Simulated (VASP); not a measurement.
Input of a VASP 6.6.1 run:

INCAR

```
PREC = Accurate
ENCUT = 600
EDIFF = 1E-7
ISMEAR = 0
SIGMA = 0.02
LREAL = F
LASPH = T
NELM = 100
ALGO = Normal
ISIF = 3
LWAVE = F
LCHARG = F
GGA = PS
IBRION = 2
NSW = 40
EDIFFG = -0.02
KPAR = 4
```

Contents of KPOINTS:

```
regular mesh
0
Gamma
  8 8 8
```

POSCAR

```
Ga2PN
1.0
    0.0000000000     -2.4896565500     -2.4896565500
   -2.4896565500      0.0000000000     -2.4896565500
    2.4896565500      2.4896565500     -4.9793131000
Ga N P
2 1 1
Direct
    0.5000000000      0.5000000000      0.5000000000
    0.0000000000      0.0000000000      0.0000000000
    0.8750000000      0.8750000000      0.3750000000
    0.3750000000      0.3750000000      0.8750000000
```

Potentials or basis: VASP PAW PBE potentials, release 64 (Ga_d, N, P).

Launch:

```bash
$ cat potpaw_PBE.64/Ga_d/POTCAR potpaw_PBE.64/N/POTCAR potpaw_PBE.64/P/POTCAR > POTCAR
$ mpirun -np 4 vasp_std > vasp.out
```

**Question.** Predict the relaxed volume.

**Answer.** 15.53 Å³/atom.

**Question.** Estimate the relaxed cell.

**Answer.** a = 3.508 Å, b = 3.508 Å, c = 6.170 Å, α = 73.48°, β = 73.48°, γ = 60.00°.

**Question.** What does it give for the space group after relaxing (to 0.1 Å)?

**Answer.** R3m (No. 160).

**Question.** What does it give for the band gap on the k mesh?

**Answer.** Zero (bands 18 and 19 overlap by 0.17 eV).

Forces on the atoms (eV/Å):
```
Ga  -0.007 -0.007  0.007
Ga   0.001  0.001 -0.001
N   -0.002 -0.002  0.002
P    0.008  0.008 -0.008
```

Caveat: semilocal functionals underestimate gaps, so a narrow gap can read as zero; the PAW data sets were made with another functional, which shifts forces and pressure a little.

Time and hardware: the PBEsol cell relaxation behind this (4 atoms in its input) took 6.4 min of wall time on 4 MPI ranks of Intel Xeon Platinum 8488C (Sapphire Rapids). The host was shared with other jobs, which can slow a run.
